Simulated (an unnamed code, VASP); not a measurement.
## CaF2: VASP beside the unnamed code

INCAR

```
SYSTEM = CaF2
PREC = Accurate
ENCUT = 600
EDIFF = 1E-6
ISMEAR = 0
SIGMA = 0.05
LREAL = .False.
LASPH = .True.
NELM = 120
ALGO = Normal
ISIF = 2
LWAVE = .False.
LCHARG = .True.
GGA = PS
LELF = .True.
LVHAR = .True.
NBANDS = 19
GGA_COMPAT = .False.
```

KPOINTS

```
Automatic mesh
0
Gamma
  8 8 8
  0 0 0
```

File POSCAR:

```
CaF2
1.0
    0.0000000000      2.7103819535      2.7916934121
    2.7103819535      0.0000000000      2.7916934121
    2.7103819535      2.7103819535      0.0000000000
Ca F
1 2
Direct
    0.0000000000      0.0000000000      0.0000000000
    0.2500000000      0.2500000000      0.2500000000
    0.7500000000      0.7500000000      0.7500000000
```

Input for the unnamed code:

```yaml
crystal:
  lattice:
    - [0.0, 2.7103819535, 2.7916934121]
    - [2.7103819535, 0.0, 2.7916934121]
    - [2.7103819535, 2.7103819535, 0.0]
  atoms:
    - { symbol: Ca, position: [0.0, 0.0, 0.0] }
    - { symbol: F, position: [0.25, 0.25, 0.25] }
    - { symbol: F, position: [0.75, 0.75, 0.75] }
basis:
  ecutwfc: 420
kpoints:
  mp_grid: { grid: [8, 8, 8] }
hamiltonian:
  xc: pbesol
scf:
  occupations: { method: gaussian, width: 0.05 }
output:
  forces: true
  stress: true
  eigenvalues: true
```

Change from the starting cell: strain +0.0300 x Voigt [0, 0, 1, 0, 0, 0], atoms carried along.

Alike in both runs: task single point; functional PBEsol; k mesh 8 × 8 × 8; occupations gaussian, width 0.05 eV; no spin polarisation.

|  | VASP | unnamed code |
| --- | --- | --- |
| version | VASP 6.6.1 | unnamed code |
| potentials or method | VASP PAW PBE potentials, release 64 (Ca_sv, F), cutoff 600 eV | scalar-relativistic, plane waves, PAW |
| valence electrons in the cell | 24 | 24 |

|  | VASP | unnamed code | unnamed code less VASP |
| --- | --- | --- | --- |
| gap on the k mesh at the Fermi level (eV) | 6.98 | 7.00 | +0.020 |
| least direct gap on the mesh (eV) | 7.23 | 7.24 | +0.019 |
| pressure (GPa) | -2.2 | -2.4 | -0.20 |
| traceless stress, the component that is largest in VASP (GPa) | -2.28 | -2.30 | -0.024 |

VASP's potentials were made for PBE, not for PBEsol.

How long it took:

- unnamed code: 0.66 s of wall time on 1 thread of an AMD EPYC 9R45 (Zen 5), started by `dft run input.yaml --threads 1 --pin off --max-ram 2560MiB --backend cpu --events-out ev --progress --plain --runs-dir out`.

Each time is that of a single run on a host shared with other jobs, which can slow it. A time includes anything else that the run computed. The unnamed code was a development build.
